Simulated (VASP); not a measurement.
**MgS: single point with PBE**

Crystal: MgS.

```
CELL_PARAMETERS angstrom
-0.08324 2.81955 2.81955
2.81955 -0.08324 2.81955
2.81955 2.81955 -0.08324
ATOMIC_POSITIONS crystal
Mg 0.99731 0.99731 0.99731
S 0.25269 0.25269 0.25269
```

This cell differs from its parent crystal: epitaxial 111 strain +2.5%.

```
Program                : VASP 6.6.1
Task                   : single point
Functional             : PBE
Potentials or basis    : VASP PAW PBE potentials, release 64 (Mg, S)
Cutoff                 : 520 eV
k mesh                 : 8 × 8 × 8
Occupations            : fermi-dirac, width 0.02 eV
Spin                   : no spin polarisation
Dipole correction      : no
Further INCAR settings : ALGO = Normal; EDIFF = 1e-07; NBANDS = 11
```

```
Pressure               : -0.9 GPa
Largest force          : 0.008 eV/Å
Band gap on the k mesh : 3.12 eV
```

Forces on the atoms (eV/Å):
```
Mg  -0.004 -0.004 -0.004
S    0.004  0.004  0.004
```

Stress tensor (GPa, compression positive):
```
-0.87  0.85  0.85
 0.85 -0.87  0.85
 0.85  0.85 -0.87
```

Levels at points of the mesh, in eV from the valence-band top:
```tsv
k point	band 1	band 2	band 3	band 4	band 5	band 6	band 7	band 8	band 9
(0.00, 0.00, 0.00)	-11.32	-0.22	-0.22	0.00	3.12	7.53	7.53	8.12	10.62
(0.50, 0.00, 0.00)	-10.70	-3.20	-0.48	-0.36	4.90	7.37	7.66	8.28	12.50
(0.50, 0.50, 0.00)	-10.48	-2.88	-1.26	-1.02	3.73	5.47	10.63	11.80	12.02
(0.50, 0.50, 0.50)	-10.62	-3.10	-0.60	-0.60	4.67	7.20	7.20	8.32	12.51
```

Wall time 53 s on 1 thread of Intel Xeon 8259CL, on a shared host, peak memory 0.19 GiB.

Caveat: the cell differs from its parent crystal (epitaxial 111 strain +2.5%); the structure was generated, so it needn't be the stable form of MgS.
